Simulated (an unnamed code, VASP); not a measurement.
**One calculation of ZnBH6, two programs**

Contents of INCAR:

```
SYSTEM = ZnBH6
  PREC = Accurate
  ENCUT = 600
  EDIFF = 1E-6
  ISMEAR = 0
  SIGMA = 0.1
  LREAL = .FALSE.
  LASPH = .TRUE.
  NELM = 60
  ALGO = Normal
  ISIF = 3
  LWAVE = .FALSE.
  LCHARG = .FALSE.
  GGA = PE
  IBRION = 2
  NSW = 90
  EDIFFG = -0.04
```

The input KPOINTS:

```
regular mesh
0
G
  4 4 4
  0 0 0
```

Contents of POSCAR:

```
ZnBH6
1.0
    0.0000000000      3.7047237900      3.7047237900
    3.7047237900      0.0000000000      3.7047237900
    3.7047237900      3.7047237900      0.0000000000
Zn B H
1 1 6
Direct
    0.0000000000      0.0000000000      0.0000000000
    0.5000000000      0.5000000000      0.5000000000
    0.7500000000      0.2500000000      0.2500000000
    0.2500000000      0.7500000000      0.7500000000
    0.2500000000      0.7500000000      0.2500000000
    0.7500000000      0.2500000000      0.7500000000
    0.2500000000      0.2500000000      0.7500000000
    0.7500000000      0.7500000000      0.2500000000
```

Input for the unnamed code:

```yaml
crystal:
  lattice:
    - [0.0, 3.70472379, 3.70472379]
    - [3.70472379, 0.0, 3.70472379]
    - [3.70472379, 3.70472379, 0.0]
  atoms:
    - { symbol: Zn, position: [0.0, 0.0, 0.0] }
    - { symbol: B, position: [0.5, 0.5, 0.5] }
    - { symbol: H, position: [0.75, 0.25, 0.25] }
    - { symbol: H, position: [0.25, 0.75, 0.75] }
    - { symbol: H, position: [0.25, 0.75, 0.25] }
    - { symbol: H, position: [0.75, 0.25, 0.75] }
    - { symbol: H, position: [0.25, 0.25, 0.75] }
    - { symbol: H, position: [0.75, 0.75, 0.25] }
basis:
  ecutwfc: 420
kpoints:
  mp_grid: { grid: [4, 4, 4] }
hamiltonian:
  xc: pbe
scf:
  occupations: { method: gaussian, width: 0.1 }
  lower_state_search: "off"
output:
  forces: true
  stress: true
  eigenvalues: true
relax:
  adjacent_minimum: "off"
  f_tol: 0.04
  max_steps: 70
  cell: { stress_tol: 0.4 }
```

Alike in both runs: task relaxation of cell and atoms; functional PBE; k mesh 4 × 4 × 4; occupations gaussian, width 0.1 eV; no spin polarisation.

|  | VASP | unnamed code |
| --- | --- | --- |
| version | VASP 6.6.1 | unnamed code |
| potentials or method | VASP PAW PBE potentials, release 64 (Zn, B, H), cutoff 600 eV | scalar-relativistic, plane waves, PAW |
| valence electrons in the cell | 21 | 21 |

|  | VASP | unnamed code | unnamed code less VASP |
| --- | --- | --- | --- |
| gap on the k mesh at the Fermi level, each at its own relaxed structure (eV) | none | none | - |
| relaxed volume (Å³/atom) | 7.68 | 7.70 | +0.019 |
| relaxed length of the cell vector where the two differ most in proportion (Å) | 4.429 | 4.433 | +0.0036 |

A gap of «none» marks a metal or a gap that the smearing closes.

The k mesh is coarse, so the values compare programs but aren't converged. Noted on VASP's run: the volume moved by over 15 %.

Cost of the runs:

|  | unnamed code | VASP |
| --- | --- | --- |
| wall time | 10 s | not given |
| run on | 1 thread | 1 core |
| processor | Arm Neoverse V2 | Intel Xeon 8259CL |
| launch command | `dft run input.yaml --threads 1 --pin off --max-ram 2048MiB --backend cpu --events-out ev --progress --plain --runs-dir out` | `mpirun -np 1 vasp_std > vasp.out` |

Each time is that of a single run on a shared host, so it is rough. The unnamed code's time covers its whole relaxation, of 8 steps. The unnamed code was a development build.
